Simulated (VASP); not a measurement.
HfTi2Ge3, 6 atoms in the cell. Symmetry: P6/mmm, No. 191, hexagonal system. The conventional cell has a = 4.910 Å, b = 4.910 Å, c = 5.238 Å, α = 90.00°, β = 90.00°, γ = 120.00°. Within 3.5 Å of Hf (site symmetry 6/mmm) lie 8 Ge at 2.62 to 2.83 Å. Within 3.5 Å of Ti (site symmetry -6m2) lie 5 Ge at 2.62 to 2.83 Å and 3 Ti at 2.83 Å. Ge (site symmetry -6m2) has 2 Ti at 2.62 Å and 3 Hf at 2.83 Å and 3 Ge at 2.83 Å within 3.5 Å. Within 3.5 Å of Ge (site symmetry 6/mmm) lie 2 Hf at 2.62 Å and 6 Ti at 2.83 Å. The cell was generated, and may not be a known phase.

```yaml
Program: VASP 6.6.1
Task: single point
Functional: PBE
Potentials_or_basis: VASP PAW PBE potentials, release 64 (Hf_pv, Ti_sv, Ge_d)
Cutoff: 500 eV
k_mesh: 4 × 4 × 3
Occupations: gaussian, width 0.2 eV
Spin: no spin polarisation
Dipole_correction: no
Further_INCAR_settings: ALGO = Normal; EDIFF = 1e-06; NBANDS = 47
```

Potentials or basis: VASP PAW PBE potentials, release 64 (Hf_pv, Ti_sv, Ge_d).

The run is started by

```console
$ cat potpaw_PBE.64/Hf_pv/POTCAR potpaw_PBE.64/Ti_sv/POTCAR potpaw_PBE.64/Ge_d/POTCAR > POTCAR
$ mpirun -np 1 vasp_std > vasp.out
```

Hardware: 1 thread of Intel Xeon 8481C, on a shared host.

Question: Estimate the wall time of this run.

Answer: It took 46 s on 1 thread of Intel Xeon 8481C, on a shared host, peak memory 0.23 GiB. Counts: scf iterations 16, k points 8.
